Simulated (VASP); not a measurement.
Runs of VASP 6.6.1 on AlGaN2. The structure is that of space group P-4m2 (No. 115), or close to it. The cells are those of the table. 

```csv
cell,gap on the mesh (eV),pressure (GPa),largest force (eV/Å)
"a = 3.060, b = 3.060, c = 4.201 Å, 4 atoms",3.99,(b),0.20
"a = 2.982, b = 2.982, c = 4.201 Å, 4 atoms",3.91,(d),0.19
"a = 2.982, b = 2.982, c = 4.643 Å, 4 atoms",3.53,12.0,0.06
"a = 3.060, b = 3.060, c = 4.312 Å, 4 atoms",3.88,18.7,0.12
"a = 3.139, b = 3.139, c = 4.201 Å, 4 atoms",3.83,11.8,0.21
"a = 3.060, b = 3.060, c = 4.422 Å, 4 atoms",(a),11.9,0.06
"a = 2.982, b = 2.982, c = 4.422 Å, 4 atoms",3.71,26.2,0.04
"a = 3.139, b = 3.139, c = 4.312 Å, 4 atoms",(c),5.7,0.14
```

Alike in all rows: task single point; level r2SCAN; potentials or basis VASP PAW PBE potentials, release 64 (Al, Ga_d, N); no spin polarisation; k mesh 8 × 8 × 6; cutoff (eV) 520; smearing gaussian 0.05 eV.

Fill in the values left out.

(a) 3.73; (b) 26.1; (c) 3.60; (d) 43.6.

Caveats: the PAW data sets were made with another functional, which shifts forces and pressure a little; the cell stands under pressure (at least some runs); the stress differs along the axes, from 0 to 18 GPa (at least some runs); the stress differs along the axes, from 10 to 16 GPa (at least some runs); the stress differs along the axes, from 21 to 29 GPa (at least some runs).

A k mesh can miss the band edges, and the runs leave out spin-orbit coupling on Ga.

Time and hardware: 8 timed runs behind this (r2SCAN single point; inputs of 4 atoms) took 50 s to 2.2 min of wall time each (median 94 s), on one MPI rank of Intel Xeon 8481C. Launch command: `mpirun -np 1 vasp_std > vasp.out`. The hosts were shared with other jobs.
